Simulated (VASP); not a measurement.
Wanted: the native input for a VASP 6.6.1 run.

```
Task                   : single point
Functional             : r2SCAN
Potentials or basis    : VASP PAW PBE potentials, release 64 (Zn, S)
Cutoff                 : 520 eV
k mesh                 : 8 × 8 × 8
Occupations            : gaussian, width 0.01 eV
Spin                   : no spin polarisation
Dipole correction      : no
Further INCAR settings : ALGO = Normal; EDIFF = 1e-07; NBANDS = 16
```

The system is ZnS.

```
Zn S
1.0
     2.72146    2.72146    0.00000
    -2.72146    2.72146    0.00000
     0.00000    2.72146    2.66218
Zn S
1 1
Direct
  0.75000 0.25000 0.50000
  0.00000 0.00000 0.00000
```

This cell differs from its parent crystal: in-plane strain +0.01, then relaxed in part.

These files were run (other wordings do the same):

POSCAR

```
ZnS
1.0
    2.7214620793      2.7214620793      0.0000000000
   -2.7214620793      2.7214620793      0.0000000000
    0.0000000000      2.7214620793      2.6621781319
Zn S
1 1
Direct
    0.7500000000      0.2500000000      0.5000000000
    0.0000000000      0.0000000000      0.0000000000
```

INCAR.step1

```
ALGO     = Normal         # electronic algorithm
EDIFF    = 1E-4           # SCF threshold, eV
ENCUT    = 520            # plane-wave cutoff, eV
GGA      = PE             # functional
ISMEAR   = 0              # smearing method
LASPH    = True           # aspherical terms in the spheres
LCHARG   = False          # write CHGCAR
LREAL    = False          # projectors in reciprocal space
LWAVE    = True           # write WAVECAR
NBANDS   = 16             # bands
NELM     = 100            # most SCF steps
PREC     = Accurate       # precision mode
SIGMA    = 0.01           # smearing width, eV
```

INCAR.step2

```
ALGO     = Normal         # electronic algorithm
EDIFF    = 1E-7           # SCF threshold, eV
ENCUT    = 520            # plane-wave cutoff, eV
ISIF     = 2              # what is computed and relaxed
ISMEAR   = 0              # smearing method
ISTART   = 1            
LASPH    = True           # aspherical terms in the spheres
LCHARG   = False          # write CHGCAR
LMIXTAU  = True         
LREAL    = False          # projectors in reciprocal space
LWAVE    = False          # write WAVECAR
METAGGA  = R2SCAN         # meta-GGA
NBANDS   = 16             # bands
NELM     = 100            # most SCF steps
PREC     = Accurate       # precision mode
SIGMA    = 0.01           # smearing width, eV
```

KPOINTS

```
k-points
0
Gamma
  8 8 8
```

Potentials or basis: VASP PAW PBE potentials, release 64 (Zn, S).

The run is started by

```bash
$ cat potpaw_PBE.64/Zn/POTCAR potpaw_PBE.64/S/POTCAR > POTCAR
$ cp INCAR.step1 INCAR
$ mpirun -np 1 vasp_std > vasp.out
$ cp INCAR.step2 INCAR
$ mpirun -np 1 vasp_std > vasp.out
```

Results of the run:

* Pressure: -0.6 GPa
* Band gap on the k mesh: 2.63 eV

Caveat: the cell differs from its parent crystal (in-plane strain +0.01, then relaxed in part); the PAW data sets were made with another functional, which shifts forces and pressure a little.

Wall time 2.5 min on 1 thread of AMD EPYC 7R13 Processor (Zen 3) (shared host), peak memory 0.16 GiB.
